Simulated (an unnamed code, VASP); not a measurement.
## Two plane-wave programs on Hf2N

```
Hf N
1.0
     5.32511    0.00000    0.00000
     0.00000    5.32511    0.00000
     0.00000    0.00000    3.24998
Hf N
4 2
Direct
  0.29549 0.29549 0.00000
  0.70451 0.70451 0.00000
  0.79549 0.20451 0.50000
  0.20451 0.79549 0.50000
  0.00000 0.00000 0.00000
  0.50000 0.50000 0.50000
```

Alike in both runs: functional r2SCAN; k mesh 8 × 8 × 12; occupations gaussian, width 0.1 eV; no spin polarisation.

The unnamed code relaxed the structure, and its values are those at the end. VASP's run is a single point on that final structure, the one shown.

|  | VASP | unnamed code |
| --- | --- | --- |
| version | VASP 6.6.1 | unnamed code |
| potentials or method | VASP PAW PBE potentials, release 64 (Hf_pv, N), cutoff 520 eV | scalar-relativistic, plane waves, PAW |
| valence electrons in the cell | 50 | 114 |

```tsv
	VASP	unnamed code	unnamed code less VASP
gap on the k mesh at the Fermi level (eV)	none	none	-
pressure (GPa)	-1.5	0.0	+1.48
rms of the force components (eV/Å)	0.007	0.000	-0.0071
```

VASP's potentials were made for PBE, not for r2SCAN. A gap of «none» marks a metal or a gap that the smearing closes. VASP's potentials hold 50 valence electrons a cell and the unnamed code's 114, so a difference there can come from the potentials and not from the codes.

Spin-orbit coupling is off throughout.

Run times:

|  | unnamed code | VASP |
| --- | --- | --- |
| wall time | 6.9 min | not given |
| run on | 1 thread | 1 core |
| processor | Intel Xeon at 2.7 GHz | Intel Xeon 6975P-C (Granite Rapids) |
| launch command | `dft run input.yaml --threads 1 --pin off --max-ram 2560MiB --backend cpu --events-out ev --progress --plain --runs-dir out` | `mpirun -np 1 vasp_std > vasp.out` |

Each run was timed once on a host shared with other jobs, which can slow it. The unnamed code's time covers its whole relaxation, of 6 steps. The unnamed code was a development build.
